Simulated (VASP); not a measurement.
# MgCd3Te4 (P-43m) in VASP: further runs, part 3 of 3

VASP 6.6.1.

## 4. Single point, r2SCAN (32.78 Å³/atom)

This run uses another cell than the first one, of 32.78 Å³/atom.

File POSCAR:

```
MgCd3Te4
1.0
    6.4010089820      0.0000000000      0.0000000000
    0.0000000000      6.4010089820      0.0000000000
    0.0000000000      0.0000000000      6.4010089820
Mg Te Cd
1 4 3
Direct
    0.0000000000      0.0000000000      0.0000000000
    0.2473491483      0.2473491483      0.2473491483
    0.7526508517      0.7526508517      0.2473491483
    0.7526508517      0.2473491483      0.7526508517
    0.2473491483      0.7526508517      0.7526508517
    0.5000000000      0.5000000000      0.0000000000
    0.5000000000      0.0000000000      0.5000000000
    0.0000000000      0.5000000000      0.5000000000
```

File INCAR.step1:

```
SYSTEM = MgCd3Te4
PREC = Accurate
ENCUT = 520
ISMEAR = 0
SIGMA = 0.01
LREAL = .False.
LASPH = .True.
NELM = 60
NBANDS = 41
GGA = PE
ALGO = Normal
EDIFF = 1E-4
LWAVE = .True.
LCHARG = .False.
```

File INCAR.step2:

```
SYSTEM = MgCd3Te4
PREC = Accurate
ENCUT = 520
EDIFF = 1E-6
ISMEAR = 0
SIGMA = 0.01
LREAL = .False.
LASPH = .True.
NELM = 60
ALGO = Normal
ISIF = 2
LWAVE = .False.
LCHARG = .True.
METAGGA = R2SCAN
LMIXTAU = .True.
LELF = .True.
LVHAR = .True.
NBANDS = 41
ISTART = 1
```

File KPOINTS:

```
regular mesh
0
Gamma
  4 4 4
  0 0 0
```

Potentials or basis: VASP PAW PBE potentials, release 64 (Mg, Te, Cd).

Run with:

```console
cat potpaw_PBE.64/Mg/POTCAR potpaw_PBE.64/Te/POTCAR potpaw_PBE.64/Cd/POTCAR > POTCAR
cp INCAR.step1 INCAR
mpirun -np 1 vasp_std > vasp.out
cp INCAR.step2 INCAR
mpirun -np 1 vasp_std > vasp.out
```

OUTCAR:

```text
SYSTEM = MgCd3Te4
   PREC = Accurate
   ENCUT = 520
   EDIFF = 1E-6
   ISMEAR = 0
   LREAL = .False.
   LASPH = .True.
   NELM = 60
   ISIF = 2
   METAGGA = R2SCAN
   ISTART = 1

 ion  position               nearest neighbor table
   1  0.000  0.000  0.000-   2 2.74   3 2.74   4 2.74   5 2.74
   2  0.247  0.247  0.247-   1 2.74   6 2.78   7 2.78   8 2.78
   3  0.753  0.753  0.247-   1 2.74   6 2.78   7 2.78   8 2.78
   4  0.753  0.247  0.753-   1 2.74   6 2.78   7 2.78   8 2.78
   5  0.247  0.753  0.753-   1 2.74   6 2.78   7 2.78   8 2.78
   6  0.500  0.500  0.000-   2 2.78   3 2.78   4 2.78   5 2.78
   7  0.500  0.000  0.500-   2 2.78   3 2.78   4 2.78   5 2.78
   8  0.000  0.500  0.500-   2 2.78   3 2.78   4 2.78   5 2.78

  LATTYP: Found a simple cubic cell.
 ALAT       =     6.4010089820

  Lattice vectors:

 A1 = (   6.4010089820,   0.0000000000,   0.0000000000)
 A2 = (   0.0000000000,   6.4010089820,   0.0000000000)
 A3 = (   0.0000000000,   0.0000000000,   6.4010089820)

Analysis of symmetry for initial positions (statically):
=====================================================================
 Subroutine PRICEL returns:
 Original cell was already a primitive cell.

 Routine SETGRP: Setting up the symmetry group for a
 simple cubic supercell.

 Subroutine GETGRP returns: Found 24 space group operations
 (whereof 24 operations were pure point group operations)
 out of a pool of 48 trial point group operations.

The static configuration has the point symmetry T_d .

Analysis of symmetry for dynamics (positions and initial velocities):
=====================================================================
 Subroutine PRICEL returns:
 Original cell was already a primitive cell.

 Routine SETGRP: Setting up the symmetry group for a
 simple cubic supercell.

 Subroutine GETGRP returns: Found 24 space group operations
 (whereof 24 operations were pure point group operations)
 out of a pool of 48 trial point group operations.

The dynamic configuration has the point symmetry T_d .

 Subroutine INISYM returns: Found 24 space group operations
 (whereof 24 operations are pure point group operations),
 and found     1 'primitive' translations

----------------------------------------------------------------------------------------

                                     Primitive cell

  volume of cell :     262.2680

  direct lattice vectors                    reciprocal lattice vectors
     6.401008982  0.000000000  0.000000000     0.156225371  0.000000000  0.000000000
     0.000000000  6.401008982  0.000000000     0.000000000  0.156225371  0.000000000
     0.000000000  0.000000000  6.401008982     0.000000000  0.000000000  0.156225371

  length of vectors
     6.401008982  6.401008982  6.401008982     0.156225371  0.156225371  0.156225371

  position of ions in fractional coordinates (direct lattice)
     0.000000000  0.000000000  0.000000000
     0.247349148  0.247349148  0.247349148
     0.752650852  0.752650852  0.247349148
     0.752650852  0.247349148  0.752650852
     0.247349148  0.752650852  0.752650852
     0.500000000  0.500000000  0.000000000
     0.500000000  0.000000000  0.500000000
     0.000000000  0.500000000  0.500000000

  ion indices of the primitive-cell ions
   primitive index   ion index
[... 43 lines left out ...]
  0.250000  0.250000  0.250000      8.000000
  0.500000  0.250000  0.250000     12.000000
  0.500000  0.500000  0.250000      6.000000
  0.500000  0.500000  0.500000      1.000000
   k-points           NKPTS =     10   k-points in BZ     NKDIM =     10   number of bands    NBANDS=     41
   number of dos      NEDOS =    301   number of ions     NIONS =      8
   total plane-waves  NPLWV = 110592
   dimension x,y,z NGX =    48 NGY =   48 NGZ =   48
   dimension x,y,z NGXF=    96 NGYF=   96 NGZF=   96
   ions per type =               1   4   3
   NGX,Y,Z   is equivalent  to a cutoff of  12.47, 12.47, 12.47 a.u.
   NGXF,Y,Z  is equivalent  to a cutoff of  24.93, 24.93, 24.93 a.u.
 SYSTEM =  MgCd3Te4
   PREC   = accura    normal or accurate (medium, high low for compatibility)
   ISTART =      1    job   : 0-new  1-cont  2-samecut
   ICHARG =      0    charge: 1-file 2-atom 10-const
   ISPIN  =      1    spin polarized calculation?
   LNONCOLLINEAR =      F non collinear calculations
   LSORBIT =      F    spin-orbit coupling
   LASPH  =      T    aspherical Exc in radial PAW
   ENCUT  =  520.0 eV  38.22 Ry    6.18 a.u.  11.90 11.90 11.90*2*pi/ulx,y,z
   NELM   =     60;   NELMIN=  2; NELMDL=  0     # of ELM steps
   EDIFF  = 0.1E-05   stopping-criterion for ELM
   LREAL  =      F    real-space projection
   EDIFFG = 0.1E-04   stopping-criterion for IOM
   NSW    =      0    number of steps for IOM
   IBRION =     -1    ionic relax: 0-MD 1-quasi-New 2-CG
   NFREE  =      0    steps in history (QN), initial steepest desc. (CG)
   ISIF   =      2    stress and relaxation
   ISYM   =      2    0-nonsym 1-usesym 2-fastsym
   POTIM  = 0.5000    time-step for ionic-motion
   TEBEG  =    0.0;   TEEND  =   0.0 temperature during run
   PSTRESS=    0.0 pullay stress
   NELECT =      62.0000    total number of electrons
   NUPDOWN=      -1.0000    fix difference up-down
   EMIN   =  10.00;   EMAX   =-10.00  energy-range for DOS
   EFERMI =   0.00;   METHOD = LEGACY
   ISMEAR =     0;   SIGMA  =   0.01  broadening in eV -4-tet -1-fermi 0-gaus
   EFERMI_NEDOS =   21; number of points for ismear=-14 and -15
   IALGO  =     38    algorithm
   IMIX   =      4    mixing-type and parameters
     AMIX     =   0.40;   BMIX     =  1.00
     AMIX_MAG =   1.60;   BMIX_MAG =  1.00
  volume/ion in A,a.u.               =      32.78       221.23
  Fermi-wavevector in a.u.,A,eV,Ry     =   1.012256  1.912886 13.941371  1.024662
  Thomas-Fermi vector in A             =   2.145354
   LORBIT       =      0    0 simple, 1 ext, 2 COOP (PROOUT), +10 PAW based schemes
   METAGGA = R2SCAN    functional components
   LHFCALC =     F    Hartree Fock is set to
   AEXX    =    0.0000 exact exchange contribution
   IVDW    =     0    specifies the selected vdW correction
   LEPSILON=     F    determine dielectric tensor
   LRPA    =     F    only Hartree local field effects (RPA)
 non-spin polarized calculation
 Gauss-broadening in eV      SIGMA  =   0.01
  energy-cutoff  :      520.00
  volume of cell :      262.27
 maximum number of plane-waves:      7120
 NGX is ok and might be reduce to    48
   NGX = 23   NGY = 23   NGZ = 23

 number of electron      61.9999996 magnetization

 Free energy of the ion-electron system (eV)
  ---------------------------------------------------
  ext. energy  EPLUGINS =         0.00000000
  ---------------------------------------------------
  free energy    TOTEN  =      -171.45490731 eV

  energy without entropy =     -171.45490731  energy(sigma->0) =     -171.45490731

 E-fermi :   2.3197     XC(G=0):  -9.0354

 val. band max:        2.2706569912   @ k =   0.0000   0.0000   0.0000
 cond. band min:       4.0948359827   @ k =   0.0000   0.0000   0.0000
 fundamental gap:      1.8241789915
 Fermi energy:         2.3196892105

 k-point     1 :       0.0000    0.0000    0.0000
  band No.  band energies     occupation
      1      -9.1726      2.00000
      2      -8.5331      2.00000
      3      -8.5331      2.00000
      4      -8.5331      2.00000
      5      -6.1570      2.00000
      6      -6.1570      2.00000
[... 429 lines left out ...]
     40       8.0719      0.00000
     41       8.0721      0.00000

------------------------ aborting loop because EDIFF is reached ----------------------------------------

  FORCE on cell =-STRESS in cart. coord.  units (eV):
  Direction    XX          YY          ZZ          XY          YZ          ZX
  --------------------------------------------------------------------------------------
  -------------------------------------------------------------------------------------
  Total        4.7337809      4.7337809      4.7337809     -0.0000000     -0.0000000     -0.0000000
  in kB       28.9183444     28.9183444     28.9183444     -0.0000000     -0.0000000     -0.0000000
  external PRESSURE =      28.9183444 kB  Pullay stress =       0.0000000 kB

 VOLUME and BASIS-vectors are now :
 -----------------------------------------------------------------------------
  energy-cutoff  :      520.00
  volume of cell :      262.27
      direct lattice vectors                 reciprocal lattice vectors
     6.401008982  0.000000000  0.000000000     0.156225371  0.000000000  0.000000000
     0.000000000  6.401008982  0.000000000     0.000000000  0.156225371  0.000000000
     0.000000000  0.000000000  6.401008982     0.000000000  0.000000000  0.156225371

 POSITION                                       TOTAL-FORCE (eV/Angst)
 -----------------------------------------------------------------------------------
      0.00000      0.00000      0.00000        -0.000000     -0.000000      0.000000
      1.58328      1.58328      1.58328        -0.042078     -0.042078     -0.042078
      4.81772      4.81772      1.58328         0.042078      0.042078     -0.042078
      4.81772      1.58328      4.81772         0.042078     -0.042078      0.042078
      1.58328      4.81772      4.81772        -0.042078      0.042078      0.042078
      3.20050      3.20050      0.00000        -0.000000      0.000000      0.000000
      3.20050      0.00000      3.20050        -0.000000     -0.000000      0.000000
      0.00000      3.20050      3.20050        -0.000000      0.000000      0.000000
 -----------------------------------------------------------------------------------
    total drift:                               -0.000000     -0.000000      0.000000

  FREE ENERGIE OF THE ION-ELECTRON SYSTEM (eV)
  ---------------------------------------------------
  free  energy   TOTEN  =      -171.4549073092 eV

  energy  without entropy=     -171.4549073092  energy(sigma->0) =     -171.45490731
```

Run time: 4.6 min. Hardware: 1 thread of AMD EPYC 9R45 (Zen 5), shared host; peak memory 0.39 GiB.

Results:

```
Free energy            : -171.4549 eV
Pressure               : 2.9 GPa
Largest force          : 0.073 eV/Å
Band gap on the k mesh : 1.82 eV
```

Forces in eV/Å, atoms in the order of the input:
```
Mg   0.000  0.000  0.000
Te  -0.042 -0.042 -0.042
Te   0.042  0.042 -0.042
Te   0.042 -0.042  0.042
Te  -0.042  0.042  0.042
Cd   0.000  0.000  0.000
Cd   0.000  0.000  0.000
Cd   0.000  0.000  0.000
```

Caveat: the PAW data sets were made with another functional, which shifts forces and pressure a little; spin-orbit coupling is left out, which moves the levels of the heavy elements.

## 5. The runs side by side

| level | cell | gap on the mesh (eV) | pressure (GPa) | largest force (eV/Å) |
| --- | --- | --- | --- | --- |
| PBE | a = 6.656 Å, 8 atoms, atomic positions A | 0.90 | -0.9 | - |
| PBE | a = 6.720 Å, 8 atoms, atomic positions A | 0.81 | -1.7 | 0.01 |
| r2SCAN | a = 6.401 Å, 8 atoms, atomic positions B | 1.82 | 2.9 | 0.07 |

Alike in all rows: task single point; potentials or basis VASP PAW PBE potentials, release 64 (Mg, Te, Cd); no spin polarisation; k mesh 4 × 4 × 4; cutoff (eV) 520; smearing gaussian 0.01 eV.

Caveats: spin-orbit coupling is left out, which moves the levels of the heavy elements; the PAW data sets were made with another functional, which shifts forces and pressure a little (at least some runs).

Total energies depend on the potentials used, so only differences within one code and one set of settings carry meaning.
